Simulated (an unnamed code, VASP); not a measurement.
## Two plane-wave programs on ZnF2

```xyz
6
Lattice="4.7269 0.0000 0.0000 0.0000 4.7269 0.0000 0.0000 0.0000 3.1422" Properties=species:S:1:pos:R:3 pbc="T T T"
Zn    0.0000    0.0000    0.0000
Zn    2.3634    2.3634    1.5711
F     1.4353    1.4353    0.0000
F     0.9281    3.7988    1.5711
F     3.2915    3.2915    0.0000
F     3.7988    0.9281    1.5711
```

Change from the starting cell: volume scaled by 1.015, atoms relaxed by PAW.

Alike in both runs: functional r2SCAN; k mesh 4 × 4 × 6; no spin polarisation.

The unnamed code relaxed the structure, and its values are those at the end. VASP's run is a single point on that final structure, the one shown.

```csv
,VASP,unnamed code
version,VASP 6.6.1,unnamed code
potentials or method,"VASP PAW PBE potentials, release 64 (Zn, F)","PAW with the unnamed code's default frozen-core files, scalar-relativistic"
plane-wave cutoff (eV),660,500
occupations,"gaussian, width 0.01 eV",fixed
valence electrons in the cell,52,52
```

|  | VASP | unnamed code | unnamed code less VASP |
| --- | --- | --- | --- |
| pressure (GPa) | -1.4 | -1.7 | -0.31 |
| rms of the force components (eV/Å) | 0.008 | 0.000 | -0.0075 |

VASP's potentials were made for PBE, not for r2SCAN. The unnamed code's warnings: stress scf threshold loose.

Cost of the runs:

- unnamed code: 14 s of wall time on 2 threads of an Arm Neoverse V1, started by `dft run input.yaml --threads 2 --pin off --max-ram 6144MiB --backend cpu --events-out ev --progress --plain --runs-dir out`.

Each time is that of a single run on a host shared with other jobs, which can slow it. The unnamed code's time covers its whole relaxation, of 4 steps. The unnamed code was a development build.
